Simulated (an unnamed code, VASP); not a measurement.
## Mo in VASP and in the unnamed code

Contents of POSCAR:

```
Mo
1.0
    2.6534450853      0.0000000000      0.0000000000
   -1.3267225426      2.2979508514      0.0000000000
    0.0000000000      0.0000000000      2.4785252790
Mo
1
Direct
    0.0000000000      0.0000000000      0.5000000000
```

INCAR.step1

```
SYSTEM = Mo
ALGO = Normal
EDIFF = 1E-4
ENCUT = 520
GGA = PE
ISMEAR = 0
LASPH = .True.
LCHARG = .False.
LREAL = .False.
LWAVE = .True.
NBANDS = 13
NELM = 100
PREC = Accurate
SIGMA = 0.15
```

Contents of INCAR.step2:

```
SYSTEM = Mo
ALGO = Normal
EDIFF = 1E-6
ENCUT = 520
ISIF = 2
ISMEAR = 0
ISTART = 1
LASPH = .True.
LCHARG = .False.
LMIXTAU = .True.
LREAL = .False.
LWAVE = .False.
METAGGA = R2SCAN
NBANDS = 13
NELM = 100
PREC = Accurate
SIGMA = 0.15
```

File KPOINTS:

```
k-points
0
Gamma
  18 18 18
  0 0 0
```

Input for the unnamed code:

```yaml
crystal:
  lattice:
    - [2.6534450853, 0.0, 0.0]
    - [-1.3267225426, 2.2979508514, 0.0]
    - [0.0, 0.0, 2.478525279]
  atoms:
    - { symbol: Mo, position: [0.0, 0.0, 0.5] }
basis:
  ecutwfc: 500
kpoints:
  mp_grid: { grid: [18, 18, 18] }
hamiltonian:
  xc: r2scan
scf:
  occupations: { method: gaussian, width: 0.15 }
output:
  forces: true
  stress: true
  eigenvalues: true
```

Change from the starting cell: strain -0.030 along x and y, -0.030 along z, atoms carried along.

Alike in both runs: task single point; functional r2SCAN; k mesh 18 × 18 × 18; occupations gaussian, width 0.15 eV; no spin polarisation.

```csv
,VASP,unnamed code
version,VASP 6.6.1,unnamed code
potentials or method,"VASP PAW PBE potentials, release 64 (Mo_sv)","scalar-relativistic, plane waves, PAW"
plane-wave cutoff (eV),520,500
valence electrons in the cell,14,14
```

```csv
,VASP,unnamed code,unnamed code less VASP
gap on the k mesh at the Fermi level (eV),none,none,-
pressure (GPa),26.5,24.9,-1.58
"traceless stress, the component that is largest in VASP (GPa)",-4.56,-4.80,-0.241
```

VASP's potentials were made for PBE, not for r2SCAN. A gap of «none» marks a metal or a gap that the smearing closes.

How long it took:

|  | VASP | unnamed code |
| --- | --- | --- |
| wall time | not given | 12 s |
| run on | 1 core | 1 thread |
| processor | Intel Xeon 6975P-C (Granite Rapids) | AMD EPYC 7R43 (Zen 3) |
| launch command | `mpirun -np 1 vasp_std > vasp.out` | `dft run input.yaml --threads 1 --pin off --max-ram 2560MiB --backend cpu --events-out ev --progress --plain --runs-dir out` |

Each time is that of a single run on a host shared with other jobs, which can slow it. A time includes anything else that the run computed. The unnamed code was a development build. These times show the scale of the cost.
